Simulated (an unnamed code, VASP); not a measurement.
# One calculation of ZrC, two programs

The input POSCAR:

```
ZrC
1.0
    0.0000000000      2.3650000000      2.3650000000
    2.3650000000      0.0000000000      2.3650000000
    2.3650000000      2.3650000000      0.0000000000
Zr C
1 1
Direct
    0.3950000000      0.3950000000      0.6050000000
    0.1050000000      0.1050000000     -0.1050000000
```

INCAR.step1

```
SYSTEM = ZrC
ALGO = Normal
EDIFF = 1E-4
ENCUT = 520
GGA = PE
ISMEAR = -1
LASPH = .True.
LCHARG = .False.
LREAL = .False.
LWAVE = .True.
NBANDS = 15
NELM = 60
PREC = Accurate
SIGMA = 0.05
```

The input INCAR.step2:

```
SYSTEM = ZrC
ALGO = Normal
EDIFF = 1E-8
ENCUT = 520
ISIF = 2
ISMEAR = -1
ISTART = 1
LASPH = .True.
LCHARG = .False.
LEFG = .True.
LMIXTAU = .True.
LREAL = .False.
LWAVE = .False.
METAGGA = R2SCAN
NBANDS = 15
NELM = 60
PREC = Accurate
SIGMA = 0.05
```

The input KPOINTS:

```
k-points
0
Gamma
  11 11 11
  0 0 0
```

Input for the unnamed code:

```yaml
crystal:
  lattice:
    - [0.0, 2.365, 2.365]
    - [2.365, 0.0, 2.365]
    - [2.365, 2.365, 0.0]
  atoms:
    - { symbol: Zr, position: [0.395, 0.395, 0.605] }
    - { symbol: C, position: [0.105, 0.105, -0.105] }
kpoints:
  mp_grid: { grid: [11, 11, 11] }
scf:
  occupations: { method: fermi_dirac, width: 0.05 }
hamiltonian:
  xc: r2scan
  pseudopotentials: { kind: paw }
output:
  forces: true
  stress: true
  eigenvalues: true
  efg: { contact_densities: true }
  populations: true
```

Change from the starting cell: shortest bond scaled by 0.58, PAW files.

Alike in both runs: task electric field gradients; functional r2SCAN; k mesh 11 × 11 × 11; occupations fermi-dirac, width 0.05 eV; no spin polarisation.

|  | VASP | unnamed code |
| --- | --- | --- |
| version | VASP 6.6.1 | unnamed code |
| potentials or method | VASP PAW PBE potentials, release 64 (Zr_sv, C) | PAW with the unnamed code's default frozen-core files, scalar-relativistic |
| plane-wave cutoff (eV) | 520 | 500 |
| valence electrons in the cell | 16 | 16 |

VASP gave:

- pressure (GPa): 116.4
- traceless stress, the component that is largest in VASP (GPa): 230.02
- rms of the force components (eV/Å): 24.484
- size of Vzz on the site where it differs most (V/Å²): 295.3

Q: What did the unnamed code give for the same quantities?

A: Pressure (GPa): 113.2; traceless stress, the component that is largest in VASP (GPa): 222.82; rms of the force components (eV/Å): 23.762; size of Vzz on the site where it differs most (V/Å²): 291.1.

VASP's potentials were made for PBE, not for r2SCAN. Atom by atom the forces differ by 0.722 eV/Å (rms over components). Both programs put the cell under a high pressure, so it lies far from rest at this level.

Noted on VASP's run: the cell as given lies far from equilibrium.

Time and hardware:

|  | unnamed code | VASP |
| --- | --- | --- |
| wall time | 4.3 s | not given |
| run on | 1 thread | 1 core |
| processor | AMD EPYC 9R45 (Zen 5) | Intel Xeon Platinum 8375C (Ice Lake) |
| launch command | `dft run input.yaml --threads 1 --pin off --max-ram 2048MiB --backend cpu --events-out ev --progress --plain --runs-dir out` | `mpirun -np 1 vasp_std > vasp.out` |

Each time is that of a single run on a host shared with other jobs, which can slow it. A time includes anything else that the run computed. The unnamed code was a development build. These times show the scale of the cost.
